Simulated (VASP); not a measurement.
A run of VASP 6.6.1:

The input INCAR:

```
SYSTEM = RbH
PREC = Accurate
ENCUT = 520
EDIFF = 1E-7
ISMEAR = -1
SIGMA = 0.026
LREAL = Auto
LASPH = .True.
NELM = 100
ALGO = Fast
ISIF = 2
LWAVE = .False.
LCHARG = .False.
GGA = PS
NBANDS = 54
```

File KPOINTS:

```
regular mesh
0
Gamma
  2 2 2
  0 0 0
```

POSCAR

```
RbH
1.0
    0.0000000000      6.0042425841      6.0042425841
    6.0042425841      0.0000000000      6.0042425841
    6.0042425841      6.0042425841      0.0000000000
Rb H
8 8
Direct
   -0.0077130461      0.0081878770     -0.0092231450
   -0.0188080342      0.0132441351      0.5041591770
    0.0016356768      0.4949490229      0.0046642020
    0.0179087534      0.4906819568      0.5055945787
    0.5083002489      0.0043485918     -0.0087879527
    0.4952967770      0.0062289289      0.5098293344
    0.5072546549      0.4992178377     -0.0151123141
    0.5111877072      0.4960535752      0.4976341242
    0.2401413633      0.2352096839      0.2155692382
    0.2405242593      0.2470789578      0.7802844296
    0.2568730324      0.7417048758      0.2299071000
    0.2706632814      0.7454988597      0.7475126025
    0.7510763326      0.2669178464      0.2359285922
    0.7367928491      0.2641035864      0.7398605133
    0.7402877945      0.7349380772      0.2699047344
    0.7730312250      0.7743574539      0.7227204663
```

Potentials or basis: VASP PAW PBE potentials, release 64 (Rb_sv, H).

Command:

```bash
$ cat potpaw_PBE.64/Rb_sv/POTCAR potpaw_PBE.64/H/POTCAR > POTCAR
$ mpirun -np 1 vasp_std > vasp.out
```

Hardware: 1 thread of Intel(R) Xeon(R) 6975P-C (Granite Rapids), on a shared host.

**Question.** How long does it take, and how much memory?

**Answer.** It took 7.5 min on 1 thread of Intel(R) Xeon(R) 6975P-C (Granite Rapids) (shared host), peak memory 0.6 GiB. Counts: scf iterations 23, k points 8.
